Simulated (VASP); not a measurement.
Set up this calculation in VASP 6.6.1, as the native input.

| Quantity | Value |
| --- | --- |
| Task | relaxation of cell and atoms |
| Functional | PBE |
| Potentials or basis | VASP PAW PBE potentials, release 64 (Zn, S) |
| Cutoff | 500 eV |
| k mesh | 6 × 6 × 6 |
| Occupations | gaussian, width 0.2 eV |
| Spin | no spin polarisation |
| Dipole correction | no |
| Further INCAR settings | ALGO = Normal; EDIFF = 1e-07; IBRION = 2; EDIFFG = -0.08; NSW = 36; ISIF = 3 |

The structure of Zn2S lies in POSCAR:

```
Zn2S
1.0
    0.0000000000      3.0907496300      3.0907496300
    3.0907496300      0.0000000000      3.0907496300
    3.0907496300      3.0907496300      0.0000000000
Zn S
2 1
Direct
    0.2500000000      0.2500000000      0.2500000000
    0.7500000000      0.7500000000      0.7500000000
    0.0000000000      0.0000000000      0.0000000000
```

The cell was generated, and may not be a known phase.

These files were run (other wordings do the same):

INCAR

```
SYSTEM = Zn2S
ALGO = Normal
EDIFF = 1E-7
EDIFFG = -0.08
ENCUT = 500
GGA = PE
GGA_COMPAT = .FALSE.
IBRION = 2
ISIF = 3
ISMEAR = 0
LASPH = .TRUE.
LCHARG = .FALSE.
LREAL = .FALSE.
LWAVE = .FALSE.
NELM = 120
NELMIN = 4
NSW = 36
PREC = Accurate
SIGMA = 0.2
```

KPOINTS

```
k-points
0
G
  6 6 6
  0 0 0
```

Potentials or basis: VASP PAW PBE potentials, release 64 (Zn, S).

The run is started by

```console
$ cat potpaw_PBE.64/Zn/POTCAR potpaw_PBE.64/S/POTCAR > POTCAR
$ mpirun -np 1 vasp_std > vasp.out
```

Results of the run:

| Quantity | Value |
| --- | --- |
| Pressure after relaxing | 0.4 GPa |
| Band gap on the k mesh | zero (bands 15 and 16 overlap by 0.43 eV) |

Caveat: the relaxation stopped at its first step, so nothing moved; semilocal functionals underestimate gaps, and a narrow one can read as zero.

Wall time 12 s on 1 thread of Intel Xeon 8259CL, on a shared host, peak memory 0.17 GiB.
